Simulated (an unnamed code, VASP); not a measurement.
ZnSe in VASP and in the unnamed code

The input INCAR:

```
SYSTEM = ZnSe
PREC = Accurate
ENCUT = 520
EDIFF = 1E-6
ISMEAR = 0
SIGMA = 0.05
LREAL = .FALSE.
LASPH = .TRUE.
NELM = 60
ALGO = Normal
ISIF = 2
LWAVE = .FALSE.
LCHARG = .FALSE.
GGA = PE
IVDW = 12
NBANDS = 26
```

KPOINTS

```
Automatic mesh
0
G
  8 8 6
  0 0 0
```

The input POSCAR:

```
ZnSe
1.0
    4.3363662358      0.0000000000      0.0000000000
    0.0000000000      4.3363662358      0.0000000000
    0.0000000000      0.0000000000      5.4470289380
Zn Se
2 2
Direct
    0.0000000000      0.0000000000      0.0000000000
    0.5000000000      0.5000000000      0.0000000000
    0.0000000000      0.5000000000      0.2462800000
    0.5000000000      0.0000000000      0.7537200000
```

Input for the unnamed code:

```yaml
crystal:
  lattice:
    - [4.3363662358, 0.0, 0.0]
    - [0.0, 4.3363662358, 0.0]
    - [0.0, 0.0, 5.447028938]
  atoms:
    - { symbol: Zn, position: [0.0, 0.0, 0.0] }
    - { symbol: Zn, position: [0.5, 0.5, 0.0] }
    - { symbol: Se, position: [0.0, 0.5, 0.24628] }
    - { symbol: Se, position: [0.5, 0.0, 0.75372] }
basis:
  ecutwfc: 420
kpoints:
  mp_grid: { grid: [8, 8, 6] }
hamiltonian:
  xc: pbe
  dispersion: d3bj
scf:
  occupations: { method: gaussian, width: 0.05 }
output:
  forces: true
  stress: true
  eigenvalues: true
```

Alike in both runs: task single point; functional PBE; dispersion D3(BJ); k mesh 8 × 8 × 6; occupations gaussian, width 0.05 eV; no spin polarisation.

|  | VASP | unnamed code |
| --- | --- | --- |
| version | VASP 6.6.1 | unnamed code |
| potentials or method | VASP PAW PBE potentials, release 64 (Zn, Se) | scalar-relativistic, plane waves, PAW |
| plane-wave cutoff (eV) | 520 | 420 |
| valence electrons in the cell | 36 | 56 |

The unnamed code gave:

```
gap on the k mesh at the Fermi level (eV)                     : 0.78
least direct gap on the mesh (eV)                             : 0.78
pressure (GPa)                                                : -3.0
traceless stress, the component that is largest in VASP (GPa) : 2.25
rms of the force components (eV/Å)                            : 0.097
```

Problem. Which values does VASP return?

Solution. gap on the k mesh at the Fermi level (eV): 0.77; least direct gap on the mesh (eV): 0.77; pressure (GPa): -2.9; traceless stress, the component that is largest in VASP (GPa): 2.23; rms of the force components (eV/Å): 0.110.

Atom by atom the forces differ by 0.013 eV/Å (rms over components). VASP's potentials hold 36 valence electrons a cell and the unnamed code's 56, so a difference there can come from the potentials and not from the codes.
